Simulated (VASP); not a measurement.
Write the native input for VASP 6.6.1 that does the following.

- Task: single point
- Functional: PBEsol
- Potentials or basis: VASP PAW PBE potentials, release 64 (Al, Cu, Li_sv)
- Cutoff: 650 eV
- k mesh: 8 × 6 × 4
- Occupations: gaussian, width 0.15 eV
- Spin: no spin polarisation
- Dipole correction: no
- Further INCAR settings: ALGO = Normal; EDIFF = 1e-06; NBANDS = 44

The structure of LiAl6Cu4 (a cell with a defect) lies in POSCAR:

```
LiAl6Cu4
1.0
   -4.0986257031      0.0000000000      0.0000000000
    0.0000000000      0.0000000000     -4.9819853884
    0.0000000000     -7.0990279589      0.0000000000
Al Cu Li
6 4 1
Direct
    0.0000000000      1.0000000000      0.0000000000
    0.5000000000      1.0000000000      0.5000000000
    0.5000000000      0.6484631524      0.1666666667
    0.0000000000      0.6484631524      0.6666666667
    0.0000000000      0.3515368476      0.3333333333
    0.5000000000      0.3515368476      0.8333333333
    0.5000000000      0.1576574106      0.1666666667
    0.0000000000      0.1576574106      0.6666666667
    0.0000000000      0.8423425894      0.3333333333
    0.5000000000      0.8423425894      0.8333333333
    0.4166666667      0.4999279917      0.4166666667
```

One way to write it, as run:

INCAR

```
SYSTEM = LiAl6Cu4
ALGO = Normal
EDIFF = 1E-6
ENCUT = 650
GGA = PS
GGA_COMPAT = .False.
ISIF = 2
ISMEAR = 0
LASPH = .True.
LCHARG = .False.
LREAL = .False.
LWAVE = .False.
NBANDS = 44
NELM = 120
PREC = Accurate
SIGMA = 0.15
```

KPOINTS

```
k-points
0
Gamma
  8 6 4
  0 0 0
```

Potentials or basis: VASP PAW PBE potentials, release 64 (Al, Cu, Li_sv).

The run is started by

```console
$ cat potpaw_PBE.64/Al/POTCAR potpaw_PBE.64/Cu/POTCAR potpaw_PBE.64/Li_sv/POTCAR > POTCAR
$ mpirun -np 1 vasp_std > vasp.out
```

It gave:

```
Pressure               : 8.3 GPa
Largest force          : 5.158 eV/Å
Band gap on the k mesh : zero (an odd number of electrons rules out a gap without spin polarisation)
```

Caveat: the PAW data sets were made with another functional, which shifts forces and pressure a little.

It took 24 min on 1 thread of Intel Xeon 8259CL (shared host), peak memory 0.77 GiB.
